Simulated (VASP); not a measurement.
# BaZrO3 (Pm-3m) in VASP: single point with PBEsol

Aim: the single point of BaZrO3 with PBEsol.

Program: VASP 6.6.1. These are calculated values, not measurements. Logs are shortened: lines on timing, memory, paths and dates and some standing lists are left out, and cuts for length are marked.

**1. The cell of the first run**

The structure is cubic, space group Pm-3m (No. 221). Conventional cell: a = 4.181 Å, b = 4.181 Å, c = 4.181 Å, α = 90.00°, β = 90.00°, γ = 90.00°. Ba (site symmetry m-3m) has 12 O at 2.96 Å and 8 Zr at 3.62 Å within 3.9 Å. Zr (site symmetry m-3m) has 6 O at 2.09 Å within 2.8 Å. O (site symmetry 4/mmm) has 2 Zr at 2.09 Å within 2.8 Å.

**2. Single point, PBEsol**

Contents of INCAR:

```
SYSTEM = BaZrO3
  ALGO = Normal
  EDIFF = 1E-6
  ENCUT = 1340
  GGA = PS
  GGA_COMPAT = .False.
  ISIF = 2
  ISMEAR = 0
  LASPH = .True.
  LCHARG = .False.
  LREAL = .False.
  LWAVE = .False.
  NBANDS = 28
  NELM = 120
  PREC = Accurate
  SIGMA = 0.02
```

Contents of KPOINTS:

```
k-points
0
Gamma
  6 6 6
  0 0 0
```

Contents of POSCAR:

```
BaZrO3
1.0
    4.1806569948      0.0000000000      0.0000000000
    0.0000000000      4.1806569948      0.0000000000
    0.0000000000      0.0000000000      4.1806569948
Ba Zr O
1 1 3
Direct
    0.0000000000      0.0000000000      0.0000000000
    0.5000000000      0.5000000000      0.5000000000
    0.5000000000      0.5000000000      0.0000000000
    0.5000000000      0.0000000000      0.5000000000
    0.0000000000      0.5000000000      0.5000000000
```

Potentials or basis: VASP PAW PBE potentials, release 64 (Ba_sv, Zr_sv, O_h).

On the command line:

```
$ cat potpaw_PBE.64/Ba_sv/POTCAR potpaw_PBE.64/Zr_sv/POTCAR potpaw_PBE.64/O_h/POTCAR > POTCAR
$ mpirun -np 1 vasp_std > vasp.out
```

OUTCAR:

```text
SYSTEM = BaZrO3
   EDIFF = 1E-6
   ENCUT = 1340
   GGA = PS
   ISIF = 2
   ISMEAR = 0
   LASPH = .True.
   LREAL = .False.
   NELM = 120
   PREC = Accurate

 ion  position               nearest neighbor table
   1  0.000  0.000  0.000-   3 2.96   4 2.96   5 2.96   4 2.96   5 2.96   3 2.96   5 2.96   5 2.96
                             3 2.96   4 2.96   4 2.96   3 2.96   2 3.62   2 3.62   2 3.62   2 3.62
   2  0.500  0.500  0.500-   3 2.09   4 2.09   5 2.09   3 2.09   4 2.09   5 2.09   1 3.62   1 3.62
                             1 3.62   1 3.62   1 3.62   1 3.62   1 3.62   1 3.62
   3  0.500  0.500  0.000-   2 2.09   2 2.09   1 2.96   1 2.96   1 2.96   1 2.96
   4  0.500  0.000  0.500-   2 2.09   2 2.09   1 2.96   1 2.96   1 2.96   1 2.96
   5  0.000  0.500  0.500-   2 2.09   2 2.09   1 2.96   1 2.96   1 2.96   1 2.96

  LATTYP: Found a simple cubic cell.
 ALAT       =     4.1806569948

  Lattice vectors:

 A1 = (   4.1806569948,   0.0000000000,   0.0000000000)
 A2 = (   0.0000000000,   4.1806569948,   0.0000000000)
 A3 = (   0.0000000000,   0.0000000000,   4.1806569948)

Analysis of symmetry for initial positions (statically):
=====================================================================
 Subroutine PRICEL returns:
 Original cell was already a primitive cell.

 Routine SETGRP: Setting up the symmetry group for a
 simple cubic supercell.

 Subroutine GETGRP returns: Found 48 space group operations
 (whereof 48 operations were pure point group operations)
 out of a pool of 48 trial point group operations.

The static configuration has the point symmetry O_h .

Analysis of symmetry for dynamics (positions and initial velocities):
=====================================================================
 Subroutine PRICEL returns:
 Original cell was already a primitive cell.

 Routine SETGRP: Setting up the symmetry group for a
 simple cubic supercell.

 Subroutine GETGRP returns: Found 48 space group operations
 (whereof 48 operations were pure point group operations)
 out of a pool of 48 trial point group operations.

The dynamic configuration has the point symmetry O_h .

 Subroutine INISYM returns: Found 48 space group operations
 (whereof 48 operations are pure point group operations),
 and found     1 'primitive' translations

----------------------------------------------------------------------------------------

                                     Primitive cell

  volume of cell :      73.0691

  direct lattice vectors                    reciprocal lattice vectors
     4.180656995  0.000000000  0.000000000     0.239196854  0.000000000  0.000000000
     0.000000000  4.180656995  0.000000000     0.000000000  0.239196854  0.000000000
     0.000000000  0.000000000  4.180656995     0.000000000  0.000000000  0.239196854

  length of vectors
     4.180656995  4.180656995  4.180656995     0.239196854  0.239196854  0.239196854

  position of ions in fractional coordinates (direct lattice)
     0.000000000  0.000000000  0.000000000
     0.500000000  0.500000000  0.500000000
     0.500000000  0.500000000  0.000000000
     0.500000000  0.000000000  0.500000000
     0.000000000  0.500000000  0.500000000

  ion indices of the primitive-cell ions
   primitive index   ion index
                 1           1
                 2           2
                 3           3
                 4           4
                 5           5

----------------------------------------------------------------------------------------

 KPOINTS: k-points

Automatic generation of k-mesh.
 Grid dimensions read from file:
 generate k-points for:    6    6    6

 Generating k-lattice:

  Cartesian coordinates                     Fractional coordinates (reciprocal lattice)
     0.039866142  0.000000000  0.000000000     0.166666667  0.000000000  0.000000000
     0.000000000  0.039866142  0.000000000     0.000000000  0.166666667  0.000000000
     0.000000000  0.000000000  0.039866142     0.000000000  0.000000000  0.166666667

  Length of vectors
     0.039866142  0.039866142  0.039866142

  Shift w.r.t. Gamma in fractional coordinates (k-lattice)
     0.000000000  0.000000000  0.000000000

 Subroutine IBZKPT returns following result:
 ===========================================

 Found     20 irreducible k-points:

 Following reciprocal coordinates:
            Coordinates               Weight
  0.000000  0.000000  0.000000      1.000000
  0.166667  0.000000  0.000000      6.000000
  0.333333  0.000000  0.000000      6.000000
  0.500000  0.000000  0.000000      3.000000
  0.166667  0.166667  0.000000     12.000000
  0.333333  0.166667  0.000000     24.000000
[... 12 lines left out ...]
  0.500000  0.500000  0.333333      6.000000
  0.500000  0.500000  0.500000      1.000000
   k-points           NKPTS =     20   k-points in BZ     NKDIM =     20   number of bands    NBANDS=     28
   number of dos      NEDOS =    301   number of ions     NIONS =      5
   total plane-waves  NPLWV = 125000
   dimension x,y,z NGX =    50 NGY =   50 NGZ =   50
   dimension x,y,z NGXF=   100 NGYF=  100 NGZF=  100
   ions per type =               1   1   3
   NGX,Y,Z   is equivalent  to a cutoff of  19.88, 19.88, 19.88 a.u.
   NGXF,Y,Z  is equivalent  to a cutoff of  39.77, 39.77, 39.77 a.u.
 SYSTEM =  BaZrO3
   PREC   = accura    normal or accurate (medium, high low for compatibility)
   ISTART =      0    job   : 0-new  1-cont  2-samecut
   ICHARG =      2    charge: 1-file 2-atom 10-const
   ISPIN  =      1    spin polarized calculation?
   LNONCOLLINEAR =      F non collinear calculations
   LSORBIT =      F    spin-orbit coupling
   LASPH  =      T    aspherical Exc in radial PAW
   ENCUT  = 1340.0 eV  98.49 Ry    9.92 a.u.  12.48 12.48 12.48*2*pi/ulx,y,z
   NELM   =    120;   NELMIN=  2; NELMDL= -5     # of ELM steps
   EDIFF  = 0.1E-05   stopping-criterion for ELM
   LREAL  =      F    real-space projection
   EDIFFG = 0.1E-04   stopping-criterion for IOM
   NSW    =      0    number of steps for IOM
   IBRION =     -1    ionic relax: 0-MD 1-quasi-New 2-CG
   NFREE  =      0    steps in history (QN), initial steepest desc. (CG)
   ISIF   =      2    stress and relaxation
   ISYM   =      2    0-nonsym 1-usesym 2-fastsym
   POTIM  = 0.5000    time-step for ionic-motion
   TEBEG  =    0.0;   TEEND  =   0.0 temperature during run
   PSTRESS=    0.0 pullay stress
   NELECT =      40.0000    total number of electrons
   NUPDOWN=      -1.0000    fix difference up-down
   EMIN   =  10.00;   EMAX   =-10.00  energy-range for DOS
   EFERMI =   0.00;   METHOD = LEGACY
   ISMEAR =     0;   SIGMA  =   0.02  broadening in eV -4-tet -1-fermi 0-gaus
   EFERMI_NEDOS =   21; number of points for ismear=-14 and -15
   IALGO  =     38    algorithm
   IMIX   =      4    mixing-type and parameters
     AMIX     =   0.40;   BMIX     =  1.00
     AMIX_MAG =   1.60;   BMIX_MAG =  1.00
  volume/ion in A,a.u.               =      14.61        98.62
  Fermi-wavevector in a.u.,A,eV,Ry     =   1.339215  2.530749 24.402004  1.793497
  Thomas-Fermi vector in A             =   2.467624
   LORBIT       =      0    0 simple, 1 ext, 2 COOP (PROOUT), +10 PAW based schemes
   GGA     = PS    functional components
   LHFCALC =     F    Hartree Fock is set to
   AEXX    =    0.0000 exact exchange contribution
   IVDW    =     0    specifies the selected vdW correction
   LEPSILON=     F    determine dielectric tensor
   LRPA    =     F    only Hartree local field effects (RPA)
 non-spin polarized calculation
 Gauss-broadening in eV      SIGMA  =   0.02
  energy-cutoff  :     1340.00
  volume of cell :       73.07
 maximum number of plane-waves:      8217
 NGX is ok and might be reduce to    50
   NGX = 25   NGY = 25   NGZ = 25

 number of electron      40.0000000 magnetization

 Free energy of the ion-electron system (eV)
  ---------------------------------------------------
  ext. energy  EPLUGINS =         0.00000000
  ---------------------------------------------------
  free energy    TOTEN  =       -43.64171349 eV

  energy without entropy =      -43.64171349  energy(sigma->0) =      -43.64171349

 E-fermi :   4.2523     XC(G=0): -11.0644

 val. band max:        4.0011351942   @ k =   0.5000   0.5000   0.5000
 cond. band min:       7.1284703426   @ k =   0.0000   0.0000   0.0000
 fundamental gap:      3.1273351485
 Fermi energy:         4.2523104935

 k-point     1 :       0.0000    0.0000    0.0000
  band No.  band energies     occupation
      1     -42.8228      2.00000
      2     -21.2136      2.00000
      3     -21.0441      2.00000
      4     -21.0441      2.00000
      5     -21.0441      2.00000
      6     -12.2967      2.00000
[... 20 lines left out ...]
     27      11.5534      0.00000
     28      11.5534      0.00000

 k-point     2 :       0.1667    0.0000    0.0000
  band No.  band energies     occupation
      1     -42.8219      2.00000
      2     -21.2866      2.00000
      3     -21.0422      2.00000
      4     -21.0422      2.00000
      5     -21.0219      2.00000
      6     -12.3066      2.00000
[... 20 lines left out ...]
     27      11.5547      0.00000
     28      12.2251      0.00000

 k-point     3 :       0.3333    0.0000    0.0000
  band No.  band energies     occupation
      1     -42.8202      2.00000
      2     -21.4176      2.00000
      3     -21.0384      2.00000
      4     -21.0384      2.00000
      5     -20.9868      2.00000
      6     -12.4204      2.00000
[... 20 lines left out ...]
     27      11.6021      0.00000
     28      11.7991      0.00000

 k-point     4 :       0.5000    0.0000    0.0000
  band No.  band energies     occupation
      1     -42.8193      2.00000
      2     -21.4791      2.00000
      3     -21.0365      2.00000
      4     -21.0365      2.00000
      5     -20.9707      2.00000
      6     -12.4841      2.00000
[... 20 lines left out ...]
     27      11.5378      0.00000
     28      12.5458      0.00000

 k-point     5 :       0.1667    0.1667    0.0000
  band No.  band energies     occupation
      1     -42.8211      2.00000
      2     -21.3041      2.00000
      3     -21.1106      2.00000
      4     -21.0403      2.00000
      5     -20.9878      2.00000
      6     -12.2558      2.00000
[... 20 lines left out ...]
     27      11.9884      0.00000
     28      12.1483      0.00000

 k-point     6 :       0.3333    0.1667    0.0000
  band No.  band energies     occupation
      1     -42.8193      2.00000
      2     -21.3909      2.00000
      3     -21.1228      2.00000
      4     -21.0367      2.00000
      5     -20.9863      2.00000
      6     -12.3028      2.00000
[... 339 lines left out ...]
      5     -21.0552      2.00000
      6     -11.4907      2.00000
[... 20 lines left out ...]
     27      12.3072      0.00000
     28      12.3072      0.00000

 k-point    18 :       0.5000    0.3333    0.3333
  band No.  band energies     occupation
      1     -42.8141      2.00000
      2     -21.3114      2.00000
      3     -21.2308      2.00000
      4     -21.2286      2.00000
      5     -21.0768      2.00000
      6     -11.4292      2.00000
[... 20 lines left out ...]
     27      12.2816      0.00000
     28      12.9939      0.00000

 k-point    19 :       0.5000    0.5000    0.3333
  band No.  band energies     occupation
      1     -42.8132      2.00000
      2     -21.2920      2.00000
      3     -21.2920      2.00000
      4     -21.2273      2.00000
      5     -21.0846      2.00000
      6     -11.3280      2.00000
[... 20 lines left out ...]
     27      12.5527      0.00000
     28      13.3462      0.00000

 k-point    20 :       0.5000    0.5000    0.5000
  band No.  band energies     occupation
      1     -42.8123      2.00000
      2     -21.2894      2.00000
      3     -21.2894      2.00000
      4     -21.2894      2.00000
      5     -21.0749      2.00000
      6     -11.0303      2.00000
[... 20 lines left out ...]
     27      13.2200      0.00000
     28      13.2200      0.00000

------------------------ aborting loop because EDIFF is reached ----------------------------------------

  FORCE on cell =-STRESS in cart. coord.  units (eV):
  Direction    XX          YY          ZZ          XY          YZ          ZX
  --------------------------------------------------------------------------------------
  -------------------------------------------------------------------------------------
  Total        0.4776163      0.4776163      0.4776163     -0.0000000      0.0000000      0.0000000
  in kB       10.4726385     10.4726385     10.4726385     -0.0000000      0.0000000      0.0000000
  external PRESSURE =      10.4726385 kB  Pullay stress =       0.0000000 kB

 VOLUME and BASIS-vectors are now :
 -----------------------------------------------------------------------------
  energy-cutoff  :     1340.00
  volume of cell :       73.07
      direct lattice vectors                 reciprocal lattice vectors
     4.180656995  0.000000000  0.000000000     0.239196854  0.000000000  0.000000000
     0.000000000  4.180656995  0.000000000     0.000000000  0.239196854  0.000000000
     0.000000000  0.000000000  4.180656995     0.000000000  0.000000000  0.239196854

 POSITION                                       TOTAL-FORCE (eV/Angst)
 -----------------------------------------------------------------------------------
      0.00000      0.00000      0.00000         0.000000      0.000000      0.000000
      2.09033      2.09033      2.09033         0.000000      0.000000      0.000000
      2.09033      2.09033      0.00000         0.000000      0.000000      0.000000
      2.09033      0.00000      2.09033         0.000000      0.000000      0.000000
      0.00000      2.09033      2.09033         0.000000      0.000000      0.000000
 -----------------------------------------------------------------------------------
    total drift:                                0.000000     -0.000000      0.000000

  FREE ENERGIE OF THE ION-ELECTRON SYSTEM (eV)
  ---------------------------------------------------
  free  energy   TOTEN  =       -43.6417134937 eV

  energy  without entropy=      -43.6417134937  energy(sigma->0) =      -43.64171349
```

Wall time 2.1 min (1 thread of AMD EPYC 7R43 (Zen 3), shared host); peak memory 0.41 GiB.

Results:

| Property | Result |
| --- | --- |
| Free energy | -43.6417 eV |
| Pressure | 1.0 GPa |
| Band gap on the k mesh | 3.13 eV (least direct gap 3.34 eV) |

Levels at points of the mesh, in eV from the valence-band top:
```tsv
k point	band 18	band 19	band 20	band 21	band 22	band 23
(0.00, 0.00, 0.00)	-0.21	-0.21	-0.21	3.13	3.13	3.13
(0.50, 0.00, 0.00)	-1.74	-0.44	-0.44	3.59	5.74	5.74
(0.50, 0.50, 0.00)	-0.94	-0.77	-0.08	5.71	5.71	6.47
(0.50, 0.50, 0.50)	0.00	0.00	0.00	5.94	5.94	5.94
```

Caveat: the PAW data sets were made with another functional, which shifts forces and pressure a little; spin-orbit coupling is left out, which moves the levels of the heavy elements.
